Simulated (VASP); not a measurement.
# C (R-3m) in VASP: single point with LDA

Aim: the single point of C with LDA.

Program: VASP 6.6.1. These are calculated values, not measurements. Logs are shortened: lines on timing, memory, paths and dates and some standing lists are left out, and cuts for length are marked.

## 1. The cell of the first run

The structure is trigonal, space group R-3m (No. 166). Conventional cell: a = 2.522 Å, b = 2.522 Å, c = 43.245 Å, α = 90.00°, β = 90.00°, γ = 120.00°. C (site symmetry 3m) has 4 C at 1.54 Å within 2.1 Å. C (site symmetry 3m) has 4 C at 1.54 Å within 2.1 Å. Within 2.1 Å of C (site symmetry 3m) lie 4 C at 1.54 Å. C (site symmetry 3m) has 4 C at 1.54 Å within 2.1 Å. Within 2.1 Å of C (site symmetry 3m) lie 4 C at 1.54 Å. Within 2.1 Å of C (site symmetry 3m) lie 4 C at 1.54 Å. Within 2.1 Å of C (site symmetry 3m) lie 4 C at 1.54 Å.

## 2. Single point, LDA

The input, INCAR:

```
SYSTEM = C
PREC     = Accurate       ! precision mode
ENCUT    = 800            ! plane-wave cutoff, eV
EDIFF    = 1E-6           ! SCF threshold, eV
ISMEAR   = 0              ! smearing method
SIGMA    = 0.1            ! smearing width, eV
LREAL    = .False.        ! projectors in reciprocal space
LASPH    = .True.         ! aspherical terms in the spheres
NELM     = 120            ! most SCF steps
ALGO     = Normal         ! electronic algorithm
ISIF     = 2              ! what is computed and relaxed
LWAVE    = .False.        ! write WAVECAR
LCHARG   = .False.        ! write CHGCAR
GGA      = CA             ! functional
NBANDS   = 41             ! bands
GGA_COMPAT= .False.      
KPAR     = 8
```

The input, KPOINTS:

```
Automatic mesh
0
Gamma
  12 12 12
  0 0 0
```

The input, POSCAR:

```
C
1.0
    1.2610500000      0.7280675570     14.4150000000
   -1.2610500000      0.7280675570     14.4150000000
    0.0000000000     -1.4561351139     14.4150000000
C
14
Direct
    0.0178600000      0.0178600000      0.0178600000
    0.9821400000      0.9821400000      0.9821400000
    0.1726200000      0.1726200000      0.1726200000
    0.8273800000      0.8273800000      0.8273800000
    0.2083300000      0.2083300000      0.2083300000
    0.7916700000      0.7916700000      0.7916700000
    0.2678600000      0.2678600000      0.2678600000
    0.7321400000      0.7321400000      0.7321400000
    0.3035700000      0.3035700000      0.3035700000
    0.6964300000      0.6964300000      0.6964300000
    0.4107100000      0.4107100000      0.4107100000
    0.5892900000      0.5892900000      0.5892900000
    0.4464300000      0.4464300000      0.4464300000
    0.5535700000      0.5535700000      0.5535700000
```

Potentials or basis: VASP PAW LDA potentials, release 64 (C).

On the command line:

```console
> cat potpaw_LDA.64/C/POTCAR > POTCAR
> mpirun -np 8 vasp_std > vasp.out
```

OUTCAR:

```text
SYSTEM = C
   PREC = Accurate
   ENCUT = 800
   EDIFF = 1E-6
   ISMEAR = 0
   LREAL = .False.
   LASPH = .True.
   NELM = 120
   ISIF = 2
   GGA = CA

 ion  position               nearest neighbor table
   1  0.018  0.018  0.018-  10 1.54  10 1.54  10 1.54   2 1.54
   2  0.982  0.982  0.982-   9 1.54   9 1.54   9 1.54   1 1.54
   3  0.173  0.173  0.173-   5 1.54   4 1.54   4 1.54   4 1.54
   4  0.827  0.827  0.827-   6 1.54   3 1.54   3 1.54   3 1.54
   5  0.208  0.208  0.208-   3 1.54  14 1.54  14 1.54  14 1.54
   6  0.792  0.792  0.792-   4 1.54  13 1.54  13 1.54  13 1.54
   7  0.268  0.268  0.268-   9 1.54  12 1.54  12 1.54  12 1.54
   8  0.732  0.732  0.732-  10 1.54  11 1.54  11 1.54  11 1.54
   9  0.304  0.304  0.304-   7 1.54   2 1.54   2 1.54   2 1.54
  10  0.696  0.696  0.696-   8 1.54   1 1.54   1 1.54   1 1.54
  11  0.411  0.411  0.411-   8 1.54   8 1.54   8 1.54  13 1.54
  12  0.589  0.589  0.589-   7 1.54   7 1.54   7 1.54  14 1.54
  13  0.446  0.446  0.446-   6 1.54   6 1.54   6 1.54  11 1.54
  14  0.554  0.554  0.554-   5 1.54   5 1.54   5 1.54  12 1.54

  LATTYP: Found a trigonal (rhomboedric) cell.
 ALAT       =    14.4883592746
 COS(alpha) =     0.9848484803

  Lattice vectors:

 A1 = (   1.2610500000,   0.7280675570,  14.4150000000)
 A2 = (  -1.2610500000,   0.7280675570,  14.4150000000)
 A3 = (   0.0000000000,  -1.4561351139,  14.4150000000)

Analysis of symmetry for initial positions (statically):
=====================================================================
 Subroutine PRICEL returns:
 Original cell was already a primitive cell.

 Routine SETGRP: Setting up the symmetry group for a
 trigonal (rhombohedral) supercell.

 Subroutine GETGRP returns: Found 12 space group operations
 (whereof 12 operations were pure point group operations)
 out of a pool of 12 trial point group operations.

The static configuration has the point symmetry D_3d.

Analysis of symmetry for dynamics (positions and initial velocities):
=====================================================================
 Subroutine PRICEL returns:
 Original cell was already a primitive cell.

 Routine SETGRP: Setting up the symmetry group for a
 trigonal (rhombohedral) supercell.

 Subroutine GETGRP returns: Found 12 space group operations
 (whereof 12 operations were pure point group operations)
 out of a pool of 12 trial point group operations.

The dynamic configuration has the point symmetry D_3d.

 Subroutine INISYM returns: Found 12 space group operations
 (whereof 12 operations are pure point group operations),
 and found     1 'primitive' translations

----------------------------------------------------------------------------------------

                                     Primitive cell

  volume of cell :      79.4090

  direct lattice vectors                    reciprocal lattice vectors
     1.261050000  0.728067557 14.415000000     0.396494984  0.228916486  0.023124061
    -1.261050000  0.728067557 14.415000000    -0.396494984  0.228916486  0.023124061
     0.000000000 -1.456135114 14.415000000     0.000000000 -0.457832972  0.023124061

  length of vectors
    14.488359275 14.488359275 14.488359275     0.458416571  0.458416571  0.458416571

  position of ions in fractional coordinates (direct lattice)
     0.017860000  0.017860000  0.017860000
     0.982140000  0.982140000  0.982140000
     0.172620000  0.172620000  0.172620000
     0.827380000  0.827380000  0.827380000
     0.208330000  0.208330000  0.208330000
     0.791670000  0.791670000  0.791670000
     0.267860000  0.267860000  0.267860000
     0.732140000  0.732140000  0.732140000
     0.303570000  0.303570000  0.303570000
     0.696430000  0.696430000  0.696430000
     0.410710000  0.410710000  0.410710000
     0.589290000  0.589290000  0.589290000
     0.446430000  0.446430000  0.446430000
     0.553570000  0.553570000  0.553570000

  ion indices of the primitive-cell ions
   primitive index   ion index
                 1           1
                 2           2
                 3           3
                 4           4
                 5           5
                 6           6
                 7           7
                 8           8
                 9           9
                10          10
                11          11
                12          12
                13          13
                14          14

----------------------------------------------------------------------------------------

 KPOINTS: Automatic mesh

Automatic generation of k-mesh.
 Grid dimensions read from file:
 generate k-points for:   12   12   12

 Generating k-lattice:

  Cartesian coordinates                     Fractional coordinates (reciprocal lattice)
     0.033041249  0.019076374  0.001927005     0.083333333  0.000000000 -0.000000000
    -0.033041249  0.019076374  0.001927005     0.000000000  0.083333333 -0.000000000
     0.000000000 -0.038152748  0.001927005     0.000000000  0.000000000  0.083333333

  Length of vectors
     0.038201381  0.038201381  0.038201381

  Shift w.r.t. Gamma in fractional coordinates (k-lattice)
     0.000000000  0.000000000  0.000000000

 Subroutine IBZKPT returns following result:
 ===========================================

 Found    189 irreducible k-points:

 Following reciprocal coordinates:
            Coordinates               Weight
  0.000000  0.000000  0.000000      1.000000
  0.083333  0.000000  0.000000      6.000000
  0.166667  0.000000  0.000000      6.000000
  0.250000 -0.000000  0.000000      6.000000
  0.333333 -0.000000  0.000000      6.000000
  0.416667 -0.000000  0.000000      6.000000
[... 16 lines left out ...]
  0.500000  0.166667  0.000000     12.000000
 -0.416667  0.166667 -0.000000     12.000000
 [... further k-points ...]
   k-points           NKPTS =    189   k-points in BZ     NKDIM =    189   number of bands    NBANDS=     41
   number of dos      NEDOS =    301   number of ions     NIONS =     14
   total plane-waves  NPLWV = ******
   dimension x,y,z NGX =   140 NGY =  140 NGZ =  140
   dimension x,y,z NGXF=   280 NGYF=  280 NGZF=  280
   ions per type =              14
   NGX,Y,Z   is equivalent  to a cutoff of  16.06, 16.06, 16.06 a.u.
   NGXF,Y,Z  is equivalent  to a cutoff of  32.13, 32.13, 32.13 a.u.
 SYSTEM =  C
   PREC   = accura    normal or accurate (medium, high low for compatibility)
   ISTART =      0    job   : 0-new  1-cont  2-samecut
   ICHARG =      2    charge: 1-file 2-atom 10-const
   ISPIN  =      1    spin polarized calculation?
   LNONCOLLINEAR =      F non collinear calculations
   LSORBIT =      F    spin-orbit coupling
   LASPH  =      T    aspherical Exc in radial PAW
   ENCUT  =  800.0 eV  58.80 Ry    7.67 a.u.  33.41 33.41 33.41*2*pi/ulx,y,z
   NELM   =    120;   NELMIN=  2; NELMDL= -5     # of ELM steps
   EDIFF  = 0.1E-05   stopping-criterion for ELM
   LREAL  =      F    real-space projection
   EDIFFG = 0.1E-04   stopping-criterion for IOM
   NSW    =      0    number of steps for IOM
   IBRION =     -1    ionic relax: 0-MD 1-quasi-New 2-CG
   NFREE  =      0    steps in history (QN), initial steepest desc. (CG)
   ISIF   =      2    stress and relaxation
   ISYM   =      2    0-nonsym 1-usesym 2-fastsym
   POTIM  = 0.5000    time-step for ionic-motion
   TEBEG  =    0.0;   TEEND  =   0.0 temperature during run
   PSTRESS=    0.0 pullay stress
   NELECT =      56.0000    total number of electrons
   NUPDOWN=      -1.0000    fix difference up-down
   EMIN   =  10.00;   EMAX   =-10.00  energy-range for DOS
   EFERMI =   0.00;   METHOD = LEGACY
   ISMEAR =     0;   SIGMA  =   0.10  broadening in eV -4-tet -1-fermi 0-gaus
   EFERMI_NEDOS =   21; number of points for ismear=-14 and -15
   IALGO  =     38    algorithm
   IMIX   =      4    mixing-type and parameters
     AMIX     =   0.40;   BMIX     =  1.00
     AMIX_MAG =   1.60;   BMIX_MAG =  1.00
  volume/ion in A,a.u.               =       5.67        38.28
  Fermi-wavevector in a.u.,A,eV,Ry     =   1.457183  2.753677 28.890386  2.123383
  Thomas-Fermi vector in A             =   2.574015
   LORBIT       =      0    0 simple, 1 ext, 2 COOP (PROOUT), +10 PAW based schemes
   GGA     = CA    functional components
   LHFCALC =     F    Hartree Fock is set to
   AEXX    =    0.0000 exact exchange contribution
   IVDW    =     0    specifies the selected vdW correction
   LEPSILON=     F    determine dielectric tensor
   LRPA    =     F    only Hartree local field effects (RPA)
 non-spin polarized calculation
 Gauss-broadening in eV      SIGMA  =   0.10
  energy-cutoff  :      800.00
  volume of cell :       79.41
 maximum number of plane-waves:      4121
 NGX is ok and might be reduce to   140

 number of electron      55.9999999 magnetization

 Free energy of the ion-electron system (eV)
  ---------------------------------------------------
  ext. energy  EPLUGINS =         0.00000000
  ---------------------------------------------------
  free energy    TOTEN  =      -141.67439592 eV

  energy without entropy =     -141.67439592  energy(sigma->0) =     -141.67439592

 E-fermi :  10.2484     XC(G=0): -13.4977

 val. band max:        9.7978766488   @ k =   0.0000   0.0000   0.0000
 cond. band min:      14.1345621703   @ k =   0.3333   0.3333   0.0000
 fundamental gap:      4.3366855215
 Fermi energy:        10.2484052656

 k-point     1 :       0.0000    0.0000    0.0000
  band No.  band energies     occupation
      1     -11.6052      2.00000
      2     -11.0598      2.00000
      3     -11.0224      2.00000
      4      -9.3781      2.00000
      5      -9.3644      2.00000
      6      -6.7504      2.00000
[... 32 lines left out ...]
     39      17.4602      0.00000
[... 988 lines left out ...]
     39      19.1654      0.00000
     40      19.6047      0.00000

 [... further k-points ...]

 [bands above 40 left out]

------------------------ aborting loop because EDIFF is reached ----------------------------------------

  FORCE on cell =-STRESS in cart. coord.  units (eV):
  Direction    XX          YY          ZZ          XY          YZ          ZX
  --------------------------------------------------------------------------------------
  -------------------------------------------------------------------------------------
  Total       -7.1256737     -7.1256737     -3.6041915     -0.0000000     -0.0000000      0.0000000
  in kB     -143.7694566   -143.7694566    -72.7191114     -0.0000000     -0.0000000      0.0000000
  external PRESSURE =    -120.0860082 kB  Pullay stress =       0.0000000 kB

 VOLUME and BASIS-vectors are now :
 -----------------------------------------------------------------------------
  energy-cutoff  :      800.00
  volume of cell :       79.41
      direct lattice vectors                 reciprocal lattice vectors
     1.261050000  0.728067557 14.415000000     0.396494984  0.228916486  0.023124061
    -1.261050000  0.728067557 14.415000000    -0.396494984  0.228916486  0.023124061
     0.000000000 -1.456135114 14.415000000     0.000000000 -0.457832972  0.023124061

 POSITION                                       TOTAL-FORCE (eV/Angst)
 -----------------------------------------------------------------------------------
      0.00000      0.00000      0.77236         0.000000     -0.000000     -0.016118
      0.00000      0.00000     42.47264         0.000000      0.000000      0.016118
      0.00000      0.00000      7.46495         0.000000      0.000000      0.020167
      0.00000      0.00000     35.78005         0.000000     -0.000000     -0.020167
      0.00000      0.00000      9.00923         0.000000     -0.000000     -0.307108
      0.00000      0.00000     34.23577         0.000000      0.000000      0.307108
      0.00000      0.00000     11.58361         0.000000      0.000000      0.308595
      0.00000      0.00000     31.66139         0.000000     -0.000000     -0.308595
      0.00000      0.00000     13.12788         0.000000     -0.000000     -0.015251
      0.00000      0.00000     30.11712         0.000000      0.000000      0.015251
      0.00000      0.00000     17.76115         0.000000     -0.000000     -0.330845
      0.00000      0.00000     25.48385         0.000000      0.000000      0.330845
      0.00000      0.00000     19.30587         0.000000      0.000000      0.335643
      0.00000      0.00000     23.93913         0.000000     -0.000000     -0.335643
 -----------------------------------------------------------------------------------
    total drift:                                0.000000     -0.000000     -0.000000

  FREE ENERGIE OF THE ION-ELECTRON SYSTEM (eV)
  ---------------------------------------------------
  free  energy   TOTEN  =      -141.6743959166 eV

  energy  without entropy=     -141.6743959166  energy(sigma->0) =     -141.67439592
```

It took 55 min on 8 MPI ranks of Intel Xeon 6975P-C (Granite Rapids), shared host; peak memory 3.1 GiB.

What came out:

| Quantity | Value |
| --- | --- |
| Free energy | -141.6744 eV |
| Pressure | -12.0 GPa |
| Largest force | 0.336 eV/Å |
| Band gap on the k mesh | 4.34 eV (least direct gap 5.29 eV) |

Forces in eV/Å, atoms in the order of the input:
```
C    0.000  0.000 -0.016
C    0.000  0.000  0.016
C    0.000  0.000  0.020
C    0.000  0.000 -0.020
C    0.000  0.000 -0.307
C    0.000  0.000  0.307
C    0.000  0.000  0.309
C    0.000  0.000 -0.309
C    0.000  0.000 -0.015
C    0.000  0.000  0.015
C    0.000  0.000 -0.331
C    0.000  0.000  0.331
C    0.000  0.000  0.336
C    0.000  0.000 -0.336
```

Levels at points of the mesh, in eV from the valence-band top:
| k point | band 25 | band 26 | band 27 | band 28 | band 29 | band 30 | band 31 | band 32 |
| --- | --- | --- | --- | --- | --- | --- | --- | --- |
| (0.00, 0.00, 0.00) | -0.77 | -0.13 | 0.00 | 0.00 | 5.29 | 5.29 | 5.60 | 6.13 |
| (0.50, 0.00, 0.00) | -3.78 | -3.77 | -3.44 | -2.87 | 4.61 | 4.65 | 5.47 | 5.52 |
| (0.50, 0.50, 0.00) | -3.82 | -3.49 | -3.13 | -3.12 | 4.51 | 4.90 | 5.04 | 5.39 |
| (0.50, 0.50, 0.50) | -0.26 | -0.26 | -0.23 | -0.23 | 5.55 | 5.55 | 5.62 | 5.62 |

Caveat: the stress differs along the axes, from -14 to -7 GPa.
